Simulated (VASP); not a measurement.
Set up this calculation in VASP 6.6.1, as the native input.

| Property | Result |
| --- | --- |
| Task | relaxation of cell and atoms |
| Functional | PBEsol |
| Potentials or basis | VASP PAW PBE potentials, release 64 (Li_sv) |
| Cutoff | 750 eV |
| k mesh | 11 × 11 × 11 |
| Occupations | fermi-dirac, width 0.1 eV |
| Spin | no spin polarisation |
| Dipole correction | no |
| Further INCAR settings | ALGO = Normal; EDIFF = 1e-07; IBRION = 2; EDIFFG = -0.01; NSW = 80; ISIF = 3 |

The structure of Li lies in POSCAR:

```
Li
1.0
    2.8577117226      0.0000000000      0.0000000000
    0.0000000000      2.8577117226      0.0000000000
    0.0000000000      0.0000000000      2.8577117226
Li
1
Direct
    0.0000000000      0.0000000000      0.0000000000
```

This isn't the form of Li at room conditions, which is bcc.

The input as run:

INCAR

```
PREC = Accurate
ENCUT = 750
EDIFF = 1E-7
ISMEAR = -1
SIGMA = 0.1
LREAL = F
LASPH = T
NELM = 120
ALGO = Normal
ISIF = 3
LWAVE = F
LCHARG = F
GGA = PS
IBRION = 2
NSW = 80
EDIFFG = -0.01
GGA_COMPAT = F
NELMIN = 4
```

KPOINTS

```
regular mesh
0
Gamma
  11 11 11
```

Potentials or basis: VASP PAW PBE potentials, release 64 (Li_sv).

Command:

```bash
$ cat potpaw_PBE.64/Li_sv/POTCAR > POTCAR
$ mpirun -np 1 vasp_std > vasp.out
```

It gave:

The relaxed volume is 20.26 Å³/atom, the relaxed cell is a = 2.726 Å, b = 2.726 Å, c = 2.726 Å, α = 90.00°, β = 90.00°, γ = 90.00° and the space group after relaxing (to 0.1 Å) is Pm-3m (No. 221). The energy gained by relaxing is 14.6 meV/atom, the ionic steps are 4 and the pressure after relaxing is 0.0 GPa. The band gap on the k mesh is zero (an odd number of electrons rules out a gap without spin polarisation).

Caveat: the PAW data sets were made with another functional, which shifts forces and pressure a little.

Run time: 12 s on 1 thread of Intel Xeon 8481C, with other jobs on the host, peak memory 0.15 GiB.
